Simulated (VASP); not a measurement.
Write the native input for VASP 6.6.1 that does the following.

- Task: single point
- Functional: PBE
- Potentials or basis: VASP PAW PBE potentials, release 64 (Al, C)
- Cutoff: 520 eV
- k mesh: 9 × 7 × 1
- Occupations: gaussian, width 0.1 eV
- Spin: no spin polarisation
- Dipole correction: yes
- Further INCAR settings: ALGO = Normal; EDIFF = 1e-06; NBANDS = 16; NELMDL = -8

The structure of Al4C lies in POSCAR:

```
Al4C
1.0
    2.8567582919      0.0000000000      0.0000000000
    0.0000000000      4.0400663209      0.0000000000
    0.0000000000      0.0000000000     19.7432786534
Al C
4 1
Direct
    0.5000000000      0.5000000000      0.2026005949
    0.0000000000      0.0000000000      0.2749482111
    0.5000000000      0.5000000000      0.3495466412
    0.0000000000      0.0000000000      0.4175232897
    0.3333333333      0.0000000000      0.4998690758
```

One way to write it, as run:

INCAR

```
SYSTEM = Al4C
PREC = Accurate ; ENCUT = 520
EDIFF = 1E-6 ; ISMEAR = 0
SIGMA = 0.1 ; LREAL = .False.
LASPH = .True. ; NELM = 120
ALGO = Normal ; ISIF = 2
LWAVE = .False. ; LCHARG = .False.
LDIPOL = .True. ; IDIPOL = 3
DIPOL = 0.5 0.5 0.349 ; GGA = PE
NBANDS = 16 ; GGA_COMPAT = .False.
NELMDL = -8
```

KPOINTS

```
Automatic mesh
0
Gamma
  9 7 1
  0 0 0
```

Potentials or basis: VASP PAW PBE potentials, release 64 (Al, C).

Launch:

```sh
$ cat potpaw_PBE.64/Al/POTCAR potpaw_PBE.64/C/POTCAR > POTCAR
$ mpirun -np 1 vasp_std > vasp.out
```

Results of the run:

```json
{"Largest force": "1.787 eV/Å", "Band gap on the k mesh": "zero (bands 8 and 9 overlap by 1.25 eV)"}
```

Wall time 3.8 min on 1 thread of Intel Xeon 8259CL (shared host), peak memory 0.35 GiB.
